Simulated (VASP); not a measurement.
A run of VASP 6.6.1 is set up as follows.

POSCAR

```
CmCl2
1.0
    0.0000000000      3.3222889198      3.3222889198
    3.3222889198      0.0000000000      3.3222889198
    3.3222889198      3.3222889198      0.0000000000
Cm Cl
1 2
Direct
    0.0000000000      0.0000000000      0.0000000000
    0.2500000000      0.2500000000      0.2500000000
    0.7500000000      0.7500000000      0.7500000000
```

The input INCAR.step1:

```
PREC = Accurate
ENCUT = 520
EDIFF = 1E-6
ISMEAR = 0
SIGMA = 0.05
LREAL = F
LASPH = T
NELM = 150
ALGO = Normal
ISIF = 2
LWAVE = F
LCHARG = T
ISPIN = 2
MAGMOM = 6.79 0 0
LMAXMIX = 6
GGA = PS
NBANDS = 27
```

The input KPOINTS.step1:

```
regular mesh
0
Gamma
  8 8 8
```

INCAR.step2

```
PREC = Accurate
ENCUT = 520
EDIFF = 1E-6
ISMEAR = -5
SIGMA = 0.05
LREAL = F
LASPH = T
NELM = 150
ALGO = Normal
ISIF = 2
LWAVE = F
LCHARG = F
ISPIN = 2
MAGMOM = 6.79 0 0
LORBIT = 10
LMAXMIX = 6
GGA = PS
NBANDS = 27
NEDOS = 2001
ICHARG = 11
```

File KPOINTS.step2:

```
regular mesh
0
Gamma
  12 12 12
```

Potentials or basis: VASP PAW PBE potentials, release 64 (Cm, Cl).

Command:

```console
$ cat potpaw_PBE.64/Cm/POTCAR potpaw_PBE.64/Cl/POTCAR > POTCAR
$ cp INCAR.step1 INCAR
$ cp KPOINTS.step1 KPOINTS
$ mpirun -np 1 vasp_std > vasp.out
$ cp INCAR.step2 INCAR
$ cp KPOINTS.step2 KPOINTS
$ mpirun -np 1 vasp_std > vasp.out
```

(1) Estimate the net moment.

(2) Estimate the site moments.

## Answers

(1) 6.52 μB per cell.

(2) Cm +6.31; Cl -0.01 μB.

Caveat: the magnetic or orbital state may not be the lowest.

The VASP run behind this (3 atoms in its input) took 5.4 min (wall time) on one MPI rank of Intel Xeon Platinum 8488C (Sapphire Rapids). The host was shared, so the time is rough.
